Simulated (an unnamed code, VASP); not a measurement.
## Two plane-wave programs on Ca3Ge

```
Ca Ge
1.0
     4.18617    0.00000    0.00000
     0.00000    4.18617    0.00000
     0.00000    0.00000    8.37234
Ca Ge
3 1
Direct
  0.00000 0.00000 0.25000
  0.50000 0.50000 0.00000
  0.00000 0.00000 0.75000
  0.50000 0.50000 0.50000
```

Alike in both runs: task single point; functional PBE; k mesh 4 × 4 × 2; occupations gaussian, width 0.1 eV; no spin polarisation.

|  | VASP | unnamed code |
| --- | --- | --- |
| version | VASP 6.6.1 | unnamed code |
| potentials or method | VASP PAW PBE potentials, release 64 (Ca_sv, Ge_d) | scalar-relativistic, plane waves, PAW |
| plane-wave cutoff (eV) | 520 | 420 |
| valence electrons in the cell | 44 | 44 |

The unnamed code gave:

- gap on the k mesh at the Fermi level (eV): none
- pressure (GPa): -2.7
- traceless stress, the component that is largest in VASP (GPa): -2.37
- rms of the force components (eV/Å): 0.607

Task: Estimate VASP's values.

Result: gap on the k mesh at the Fermi level (eV): none; pressure (GPa): -2.7; traceless stress, the component that is largest in VASP (GPa): -2.38; rms of the force components (eV/Å): 0.608.

Atom by atom the forces differ by 0.001 eV/Å (rms over components). A gap of «none» marks a metal or a gap that the smearing closes. The functional is the same, so the differences come from potentials, cutoffs and numerics.

The k mesh is coarse, so the values compare programs but aren't converged.

How long it took:

|  | VASP | unnamed code |
| --- | --- | --- |
| wall time | not given | 5.8 s |
| run on | 1 core | 1 thread |
| processor | virtual AMD Turin | Arm Neoverse N1 |
| launch command | `mpirun -np 1 vasp_std > vasp.out` | `dft run input.yaml --threads 1 --pin off --max-ram 2048MiB --backend cpu --events-out ev --progress --plain --runs-dir out` |

Each run was timed once on a shared host, so it is rough. A run may also have computed things that aren't shown. The unnamed code was a development build. These times show the scale of the cost.
